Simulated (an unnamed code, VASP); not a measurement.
**One calculation of HfTe2W2, two programs**

```xyz
5
Lattice="4.5817 0.0000 0.0000 -2.2909 3.9679 0.0000 0.0000 0.0000 7.2973" Properties=species:S:1:pos:R:3 pbc="T T T"
Hf    0.0000    0.0000    0.0000
Te    2.2909    1.3226    2.0339
Te    0.0000    2.6452    5.2634
W     2.2909    1.3226    6.5927
W     0.0000    2.6452    0.7047
```

Change from the starting cell: species swapped into the SrAl2Ge2 type (P-3m1, No. 164).

Alike in both runs: functional PBE; k mesh 6 × 6 × 4; occupations gaussian, width 0.1 eV; no spin polarisation.

The unnamed code relaxed the structure, and its values are those at the end. VASP's run is a single point on that final structure, the one shown.

|  | VASP | unnamed code |
| --- | --- | --- |
| version | VASP 6.6.1 | unnamed code |
| potentials or method | VASP PAW PBE potentials, release 64 (Hf_pv, Te, W_sv) | scalar-relativistic, plane waves, PAW |
| plane-wave cutoff (eV) | 520 | 420 |
| valence electrons in the cell | 50 | 86 |

|  | VASP | unnamed code | unnamed code less VASP |
| --- | --- | --- | --- |
| gap on the k mesh at the Fermi level (eV) | none | none | - |
| pressure (GPa) | -0.1 | 0.0 | +0.11 |
| rms of the force components (eV/Å) | 0.014 | 0.005 | -0.0086 |

A gap of «none» marks a metal or a gap that the smearing closes. VASP's potentials hold 50 valence electrons a cell and the unnamed code's 86, so a difference there can come from the potentials and not from the codes.

Neither program's run includes spin-orbit coupling.

How long it took:

|  | unnamed code | VASP |
| --- | --- | --- |
| wall time | 124 s | not given |
| run on | 1 thread | 1 core |
| processor | Intel Xeon Platinum 8259CL (Skylake/Cascade Lake) | AMD EPYC 9R45 (Zen 5) |
| launch command | `dft run input.yaml --threads 1 --pin off --max-ram 2560MiB --backend cpu --events-out ev --progress --plain --runs-dir out` | `mpirun -np 1 vasp_std > vasp.out` |

Each run was timed once on a host shared with other jobs, which can slow it. The unnamed code's time covers its whole relaxation, of 12 steps. The unnamed code was a development build.
